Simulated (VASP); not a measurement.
# CdSe (F-43m) in VASP: further runs

Runs on CdSe. Level: PBE. Tasks: single point.

All numbers are computed with VASP 6.6.1; they aren't measurements. Logs are shortened: lines on timing, memory, paths and dates and some standing lists are left out, and cuts for length are marked.

### Step 1. The cell of the first run

It takes space group F-43m (No. 216, cubic). Conventional cell: a = 6.141 Å, b = 6.141 Å, c = 6.141 Å, α = 90.00°, β = 90.00°, γ = 90.00°. Cd (site symmetry -43m) has 4 Se at 2.66 Å within 3.5 Å. Se (site symmetry -43m) has 4 Cd at 2.66 Å within 3.5 Å.

### Step 2. Single point, PBE

INCAR reads:

```
SYSTEM = CdSe
PREC     = Accurate       ! precision mode
ENCUT    = 500            ! plane-wave cutoff, eV
EDIFF    = 1E-6           ! SCF threshold, eV
ISMEAR   = 0              ! smearing method
SIGMA    = 0.02           ! smearing width, eV
LREAL    = .FALSE.        ! projectors in reciprocal space
LASPH    = .TRUE.         ! aspherical terms in the spheres
NELM     = 120            ! most SCF steps
ALGO     = Normal         ! electronic algorithm
ISIF     = 2              ! what is computed and relaxed
LWAVE    = .FALSE.        ! write WAVECAR
LCHARG   = .FALSE.        ! write CHGCAR
GGA      = PE             ! functional
NBANDS   = 16             ! bands
GGA_COMPAT= .FALSE.
```

KPOINTS reads:

```
Automatic mesh
0
G
  4 4 4
  0 0 0
```

POSCAR reads:

```
CdSe
1.0
    0.0000000000      3.0702711986      3.0702711986
    3.0702711986      0.0000000000      3.0702711986
    3.0702711986      3.0702711986      0.0000000000
Cd Se
1 1
Direct
    0.0000000000      0.0000000000      0.0000000000
    0.7500000000      0.7500000000      0.7500000000
```

Potentials or basis: VASP PAW PBE potentials, release 64 (Cd, Se).

Run with:

```console
cat potpaw_PBE.64/Cd/POTCAR potpaw_PBE.64/Se/POTCAR > POTCAR
mpirun -np 1 vasp_std > vasp.out
```

OUTCAR:

```text
SYSTEM = CdSe
   PREC = Accurate
   ENCUT = 500
   EDIFF = 1E-6
   ISMEAR = 0
   LREAL = .FALSE.
   LASPH = .TRUE.
   NELM = 120
   ISIF = 2
   GGA = PE

 ion  position               nearest neighbor table
   1  0.000  0.000  0.000-   2 2.66   2 2.66   2 2.66   2 2.66
   2  0.750  0.750  0.750-   1 2.66   1 2.66   1 2.66   1 2.66

  LATTYP: Found a face centered cubic cell.
 ALAT       =     6.1405423972

  Lattice vectors:

 A1 = (   0.0000000000,   3.0702711986,   3.0702711986)
 A2 = (   3.0702711986,   0.0000000000,   3.0702711986)
 A3 = (   3.0702711986,   3.0702711986,   0.0000000000)

Analysis of symmetry for initial positions (statically):
=====================================================================
 Subroutine PRICEL returns:
 Original cell was already a primitive cell.

 Routine SETGRP: Setting up the symmetry group for a
 face centered cubic supercell.

 Subroutine GETGRP returns: Found 24 space group operations
 (whereof 24 operations were pure point group operations)
 out of a pool of 48 trial point group operations.

The static configuration has the point symmetry T_d .

Analysis of symmetry for dynamics (positions and initial velocities):
=====================================================================
 Subroutine PRICEL returns:
 Original cell was already a primitive cell.

 Routine SETGRP: Setting up the symmetry group for a
 face centered cubic supercell.

 Subroutine GETGRP returns: Found 24 space group operations
 (whereof 24 operations were pure point group operations)
 out of a pool of 48 trial point group operations.

The dynamic configuration has the point symmetry T_d .

 Subroutine INISYM returns: Found 24 space group operations
 (whereof 24 operations are pure point group operations),
 and found     1 'primitive' translations

----------------------------------------------------------------------------------------

                                     Primitive cell

  volume of cell :      57.8842

  direct lattice vectors                    reciprocal lattice vectors
     0.000000000  3.070271199  3.070271199    -0.162852063  0.162852063  0.162852063
     3.070271199  0.000000000  3.070271199     0.162852063 -0.162852063  0.162852063
     3.070271199  3.070271199  0.000000000     0.162852063  0.162852063 -0.162852063

  length of vectors
     4.342019169  4.342019169  4.342019169     0.282068048  0.282068048  0.282068048

  position of ions in fractional coordinates (direct lattice)
     0.000000000  0.000000000  0.000000000
     0.750000000  0.750000000  0.750000000

  ion indices of the primitive-cell ions
   primitive index   ion index
                 1           1
                 2           2

----------------------------------------------------------------------------------------

 KPOINTS: Automatic mesh

Automatic generation of k-mesh.
 Grid dimensions read from file:
 generate k-points for:    4    4    4

 Generating k-lattice:

  Cartesian coordinates                     Fractional coordinates (reciprocal lattice)
    -0.040713016  0.040713016  0.040713016     0.250000000  0.000000000  0.000000000
     0.040713016 -0.040713016  0.040713016     0.000000000  0.250000000  0.000000000
     0.040713016  0.040713016 -0.040713016     0.000000000  0.000000000  0.250000000

  Length of vectors
     0.070517012  0.070517012  0.070517012

  Shift w.r.t. Gamma in fractional coordinates (k-lattice)
     0.000000000  0.000000000  0.000000000

 Subroutine IBZKPT returns following result:
 ===========================================

 Found      8 irreducible k-points:

 Following reciprocal coordinates:
            Coordinates               Weight
  0.000000  0.000000  0.000000      1.000000
  0.250000  0.000000  0.000000      8.000000
  0.500000  0.000000  0.000000      4.000000
  0.250000  0.250000  0.000000      6.000000
  0.500000  0.250000  0.000000     24.000000
 -0.250000  0.250000  0.000000     12.000000
  0.500000  0.500000  0.000000      3.000000
 -0.250000  0.500000  0.250000      6.000000
   k-points           NKPTS =      8   k-points in BZ     NKDIM =      8   number of bands    NBANDS=     16
   number of dos      NEDOS =    301   number of ions     NIONS =      2
   total plane-waves  NPLWV =  32768
   dimension x,y,z NGX =    32 NGY =   32 NGZ =   32
   dimension x,y,z NGXF=    64 NGYF=   64 NGZF=   64
   ions per type =               1   1
   NGX,Y,Z   is equivalent  to a cutoff of  12.25, 12.25, 12.25 a.u.
   NGXF,Y,Z  is equivalent  to a cutoff of  24.50, 24.50, 24.50 a.u.
 SYSTEM =  CdSe
   PREC   = accura    normal or accurate (medium, high low for compatibility)
   ISTART =      0    job   : 0-new  1-cont  2-samecut
   ICHARG =      2    charge: 1-file 2-atom 10-const
   ISPIN  =      1    spin polarized calculation?
   LNONCOLLINEAR =      F non collinear calculations
   LSORBIT =      F    spin-orbit coupling
   LASPH  =      T    aspherical Exc in radial PAW
   ENCUT  =  500.0 eV  36.75 Ry    6.06 a.u.   7.92  7.92  7.92*2*pi/ulx,y,z
   NELM   =    120;   NELMIN=  2; NELMDL= -5     # of ELM steps
   EDIFF  = 0.1E-05   stopping-criterion for ELM
   LREAL  =      F    real-space projection
   EDIFFG = 0.1E-04   stopping-criterion for IOM
   NSW    =      0    number of steps for IOM
   IBRION =     -1    ionic relax: 0-MD 1-quasi-New 2-CG
   NFREE  =      0    steps in history (QN), initial steepest desc. (CG)
   ISIF   =      2    stress and relaxation
   ISYM   =      2    0-nonsym 1-usesym 2-fastsym
   POTIM  = 0.5000    time-step for ionic-motion
   TEBEG  =    0.0;   TEEND  =   0.0 temperature during run
   PSTRESS=    0.0 pullay stress
   NELECT =      18.0000    total number of electrons
   NUPDOWN=      -1.0000    fix difference up-down
   EMIN   =  10.00;   EMAX   =-10.00  energy-range for DOS
   EFERMI =   0.00;   METHOD = LEGACY
   ISMEAR =     0;   SIGMA  =   0.02  broadening in eV -4-tet -1-fermi 0-gaus
   EFERMI_NEDOS =   21; number of points for ismear=-14 and -15
   IALGO  =     38    algorithm
   IMIX   =      4    mixing-type and parameters
     AMIX     =   0.40;   BMIX     =  1.00
     AMIX_MAG =   1.60;   BMIX_MAG =  1.00
  volume/ion in A,a.u.               =      28.94       195.31
  Fermi-wavevector in a.u.,A,eV,Ry     =   1.109121  2.095935 16.737199  1.230149
  Thomas-Fermi vector in A             =   2.245657
   LORBIT       =      0    0 simple, 1 ext, 2 COOP (PROOUT), +10 PAW based schemes
   GGA     = PE    functional components
   LHFCALC =     F    Hartree Fock is set to
   AEXX    =    0.0000 exact exchange contribution
   IVDW    =     0    specifies the selected vdW correction
   LEPSILON=     F    determine dielectric tensor
   LRPA    =     F    only Hartree local field effects (RPA)
 non-spin polarized calculation
 Gauss-broadening in eV      SIGMA  =   0.02
  energy-cutoff  :      500.00
  volume of cell :       57.88
 maximum number of plane-waves:      1480
   NGX = 15   NGY = 15   NGZ = 15

 number of electron      18.0000008 magnetization

 Free energy of the ion-electron system (eV)
  ---------------------------------------------------
  ext. energy  EPLUGINS =         0.00000000
  ---------------------------------------------------
  free energy    TOTEN  =        -5.44338023 eV

  energy without entropy =       -5.44338023  energy(sigma->0) =       -5.44338023

 E-fermi :   0.8874     XC(G=0):  -8.7443

 val. band max:        0.7468834750   @ k =   0.0000   0.0000   0.0000
 cond. band min:       1.2811312027   @ k =   0.0000   0.0000   0.0000
 fundamental gap:      0.5342477277
 Fermi energy:         0.8873648676

 k-point     1 :       0.0000    0.0000    0.0000
  band No.  band energies     occupation
      1     -11.6844      2.00000
      2      -7.1244      2.00000
      3      -7.1244      2.00000
      4      -7.1244      2.00000
      5      -6.7827      2.00000
      6      -6.7827      2.00000
[... 8 lines left out ...]
     15      11.7648      0.00000
     16      11.7648      0.00000

 k-point     2 :       0.2500    0.0000    0.0000
  band No.  band energies     occupation
      1     -11.5113      2.00000
      2      -7.0741      2.00000
      3      -7.0741      2.00000
      4      -6.9227      2.00000
      5      -6.7806      2.00000
      6      -6.7806      2.00000
[... 8 lines left out ...]
     15      10.7756      0.00000
     16      10.8204      0.00000

 k-point     3 :       0.5000    0.0000    0.0000
  band No.  band energies     occupation
      1     -11.3355      2.00000
      2      -7.0380      2.00000
      3      -7.0380      2.00000
      4      -6.7608      2.00000
      5      -6.7608      2.00000
      6      -6.5061      2.00000
[... 8 lines left out ...]
     15      12.7828      0.00000
     16      12.7828      0.00000

 k-point     4 :       0.2500    0.2500    0.0000
  band No.  band energies     occupation
      1     -11.4548      2.00000
      2      -7.0130      2.00000
      3      -7.0130      2.00000
      4      -6.9691      2.00000
      5      -6.7869      2.00000
      6      -6.7558      2.00000
[... 8 lines left out ...]
     15      12.2822      0.00000
     16      13.8023      0.00000

 k-point     5 :       0.5000    0.2500    0.0000
  band No.  band energies     occupation
      1     -11.2819      2.00000
      2      -6.9952      2.00000
      3      -6.9590      2.00000
      4      -6.8397      2.00000
      5      -6.7510      2.00000
      6      -6.4733      2.00000
[... 8 lines left out ...]
     15      13.0154      0.00000
     16      13.6696      0.00000

 k-point     6 :      -0.2500    0.2500    0.0000
  band No.  band energies     occupation
      1     -11.3387      2.00000
      2      -7.0133      2.00000
      3      -7.0095      2.00000
      4      -6.7937      2.00000
      5      -6.7908      2.00000
      6      -6.5829      2.00000
[... 8 lines left out ...]
     15      11.8892      0.00000
     16      13.6926      0.00000

 k-point     7 :       0.5000    0.5000    0.0000
  band No.  band energies     occupation
      1     -11.2257      2.00000
      2      -6.9446      2.00000
      3      -6.8851      2.00000
      4      -6.8851      2.00000
      5      -6.7289      2.00000
      6      -6.4440      2.00000
[... 8 lines left out ...]
     15      13.0875      0.00000
     16      14.0007      0.00000

 k-point     8 :      -0.2500    0.5000    0.2500
  band No.  band energies     occupation
      1     -11.2265      2.00000
      2      -6.9516      2.00000
      3      -6.9489      2.00000
      4      -6.8135      2.00000
      5      -6.7774      2.00000
      6      -6.3310      2.00000
[... 8 lines left out ...]
     15      13.2960      0.00000
     16      13.6883      0.00000

------------------------ aborting loop because EDIFF is reached ----------------------------------------

  FORCE on cell =-STRESS in cart. coord.  units (eV):
  Direction    XX          YY          ZZ          XY          YZ          ZX
  --------------------------------------------------------------------------------------
  -------------------------------------------------------------------------------------
  Total        0.6328350      0.6328350      0.6328350      0.0000000      0.0000000      0.0000000
  in kB       17.5162403     17.5162403     17.5162403      0.0000000      0.0000000      0.0000000
  external PRESSURE =      17.5162403 kB  Pullay stress =       0.0000000 kB

 VOLUME and BASIS-vectors are now :
 -----------------------------------------------------------------------------
  energy-cutoff  :      500.00
  volume of cell :       57.88
      direct lattice vectors                 reciprocal lattice vectors
     0.000000000  3.070271199  3.070271199    -0.162852063  0.162852063  0.162852063
     3.070271199  0.000000000  3.070271199     0.162852063 -0.162852063  0.162852063
     3.070271199  3.070271199  0.000000000     0.162852063  0.162852063 -0.162852063

 POSITION                                       TOTAL-FORCE (eV/Angst)
 -----------------------------------------------------------------------------------
      0.00000      0.00000      0.00000         0.000000      0.000000      0.000000
      4.60541      4.60541      4.60541        -0.000000     -0.000000     -0.000000
 -----------------------------------------------------------------------------------
    total drift:                               -0.000000     -0.000000     -0.000000

  FREE ENERGIE OF THE ION-ELECTRON SYSTEM (eV)
  ---------------------------------------------------
  free  energy   TOTEN  =        -5.4433802257 eV

  energy  without entropy=       -5.4433802257  energy(sigma->0) =       -5.44338023
```

It took 14 s on 1 thread of Intel Xeon (Emerald Rapids), shared host; peak memory 0.17 GiB.

What came out:

```yaml
Free_energy: -5.4434 eV
Pressure: 1.8 GPa
Band_gap_on_the_k_mesh: 0.53 eV
```

Levels at points of the mesh, in eV from the valence-band top:
| k point | band 7 | band 8 | band 9 | band 10 | band 11 | band 12 |
| --- | --- | --- | --- | --- | --- | --- |
| (0.00, 0.00, 0.00) | 0.00 | 0.00 | 0.00 | 0.53 | 5.91 | 5.91 |
| (0.50, 0.00, 0.00) | -4.24 | -0.71 | -0.71 | 2.34 | 6.42 | 6.42 |
| (0.50, 0.50, 0.00) | -3.97 | -1.76 | -1.76 | 3.17 | 3.71 | 8.98 |

Caveat: the k points lie up to 0.44 Å⁻¹ apart; semilocal functionals underestimate gaps, and a narrow one can read as zero.

### Step 3. Single point, PBE

INCAR reads:

```
SYSTEM = CdSe
ALGO = Normal ; EDIFF = 1E-6
ENCUT = 500 ; GGA = PE
GGA_COMPAT = .False. ; ISIF = 2
ISMEAR = 0 ; LASPH = .True.
LCHARG = .False. ; LREAL = .False.
LWAVE = .False. ; NBANDS = 16
NELM = 120 ; PREC = Accurate
SIGMA = 0.02
```

KPOINTS reads:

```
k-points
0
Gamma
  14 14 14
  0 0 0
```

POSCAR is that of step 2.

Potentials or basis: VASP PAW PBE potentials, release 64 (Cd, Se).

Run with:

```console
cat potpaw_PBE.64/Cd/POTCAR potpaw_PBE.64/Se/POTCAR > POTCAR
mpirun -np 1 vasp_std > vasp.out
```

Wall time 38 s (1 thread of Intel Xeon (Emerald Rapids), shared host); peak memory 0.24 GiB.

It converged, with:

- Free energy: -5.4912 eV
- Pressure: 1.6 GPa
- Band gap on the k mesh: 0.55 eV

Levels at points of the mesh, in eV from the valence-band top:
```csv
k point,band 6,band 7,band 8,band 9,band 10,band 11,band 12,band 13
"(0.00, 0.00, 0.00)",-7.50,0.00,0.00,0.00,0.55,5.93,5.93,5.93
"(0.50, 0.00, 0.00)",-7.22,-4.22,-0.71,-0.71,2.36,6.44,6.44,7.34
"(0.50, 0.50, 0.00)",-7.16,-3.95,-1.76,-1.76,3.19,3.73,8.98,10.05
```

Caveat: semilocal functionals underestimate gaps, and a narrow one can read as zero.

### Step 4. Single point, PBE

INCAR reads:

```
  PREC = Accurate
  ENCUT = 500
  EDIFF = 1E-6
  ISMEAR = 0
  SIGMA = 0.02
  LREAL = False
  LASPH = True
  NELM = 120
  ALGO = Normal
  ISIF = 2
  LWAVE = False
  LCHARG = False
  GGA = PE
  NBANDS = 16
  GGA_COMPAT = False
```

KPOINTS reads:

```
Automatic mesh
0
Gamma
  8 8 8
```

POSCAR is that of step 3.

Potentials or basis: VASP PAW PBE potentials, release 64 (Cd, Se).

Run with:

```console
cat potpaw_PBE.64/Cd/POTCAR potpaw_PBE.64/Se/POTCAR > POTCAR
mpirun -np 1 vasp_std > vasp.out
```

OUTCAR:

```text
PREC = Accurate
   ENCUT = 500
   EDIFF = 1E-6
   ISMEAR = 0
   LREAL = False
   LASPH = True
   NELM = 120
   ISIF = 2
   GGA = PE

 ion  position               nearest neighbor table
   1  0.000  0.000  0.000-   2 2.66   2 2.66   2 2.66   2 2.66
   2  0.750  0.750  0.750-   1 2.66   1 2.66   1 2.66   1 2.66

  LATTYP: Found a face centered cubic cell.
 ALAT       =     6.1405423972

  Lattice vectors:

 A1 = (   0.0000000000,   3.0702711986,   3.0702711986)
 A2 = (   3.0702711986,   0.0000000000,   3.0702711986)
 A3 = (   3.0702711986,   3.0702711986,   0.0000000000)

Analysis of symmetry for initial positions (statically):
=====================================================================
 Subroutine PRICEL returns:
 Original cell was already a primitive cell.

 Routine SETGRP: Setting up the symmetry group for a
 face centered cubic supercell.

 Subroutine GETGRP returns: Found 24 space group operations
 (whereof 24 operations were pure point group operations)
 out of a pool of 48 trial point group operations.

The static configuration has the point symmetry T_d .

Analysis of symmetry for dynamics (positions and initial velocities):
[... 153 lines left out ...]
  ext. energy  EPLUGINS =         0.00000000
  ---------------------------------------------------
  free energy    TOTEN  =        -5.49043861 eV

  energy without entropy =       -5.49043861  energy(sigma->0) =       -5.49043861

 E-fermi :   0.8280     XC(G=0):  -8.7565

 val. band max:        0.7188391112   @ k =   0.0000   0.0000   0.0000
 cond. band min:       1.2682411349   @ k =   0.0000   0.0000   0.0000
 fundamental gap:      0.5494020237
 Fermi energy:         0.8280367714

 k-point     1 :       0.0000    0.0000    0.0000
  band No.  band energies     occupation
      1     -11.7183      2.00000
      2      -7.1233      2.00000
      3      -7.1233      2.00000
      4      -7.1233      2.00000
      5      -6.7789      2.00000
      6      -6.7789      2.00000
[... 433 lines left out ...]
      3      -6.9804      2.00000
      4      -6.7961      2.00000
      5      -6.7636      2.00000
      6      -6.4246      2.00000
[... 8 lines left out ...]
     15      12.3171      0.00000
     16      13.2546      0.00000

 [... further k-points ...]
[... 5 lines left out ...]
  --------------------------------------------------------------------------------------
  -------------------------------------------------------------------------------------
  Total        0.5663912      0.5663912      0.5663912      0.0000000      0.0000000     -0.0000000
  in kB       15.6771412     15.6771412     15.6771412      0.0000000      0.0000000     -0.0000000
  external PRESSURE =      15.6771412 kB  Pullay stress =       0.0000000 kB

 VOLUME and BASIS-vectors are now :
 -----------------------------------------------------------------------------
  energy-cutoff  :      500.00
  volume of cell :       57.88
      direct lattice vectors                 reciprocal lattice vectors
     0.000000000  3.070271199  3.070271199    -0.162852063  0.162852063  0.162852063
     3.070271199  0.000000000  3.070271199     0.162852063 -0.162852063  0.162852063
     3.070271199  3.070271199  0.000000000     0.162852063  0.162852063 -0.162852063

 POSITION                                       TOTAL-FORCE (eV/Angst)
 -----------------------------------------------------------------------------------
      0.00000      0.00000      0.00000         0.000000      0.000000      0.000000
      4.60541      4.60541      4.60541        -0.000000     -0.000000     -0.000000
 -----------------------------------------------------------------------------------
    total drift:                               -0.000000     -0.000000     -0.000000

  FREE ENERGIE OF THE ION-ELECTRON SYSTEM (eV)
  ---------------------------------------------------
  free  energy   TOTEN  =        -5.4904386125 eV

  energy  without entropy=       -5.4904386125  energy(sigma->0) =       -5.49043861
```

Wall time 25 s (1 thread of Intel Xeon 8481C, shared host); peak memory 0.18 GiB.

What came out:

```yaml
Free_energy: -5.4904 eV
Pressure: 1.6 GPa
Band_gap_on_the_k_mesh: 0.55 eV
```

Caveat: semilocal functionals underestimate gaps, and a narrow one can read as zero.

### Step 5. Overview

```csv
k mesh,gap on the mesh (eV),pressure (GPa)
4 × 4 × 4,0.53,1.8
14 × 14 × 14,0.55,1.6
8 × 8 × 8,0.55,1.6
```

Alike in all rows: task single point; level PBE; potentials or basis VASP PAW PBE potentials, release 64 (Cd, Se); no spin polarisation; cell as given; cutoff (eV) 500; smearing gaussian 0.02 eV.

Caveats: some runs use coarse meshes; semilocal functionals underestimate gaps, and a narrow one can read as zero.

Absolute energies hang on the potentials; compare differences alone.
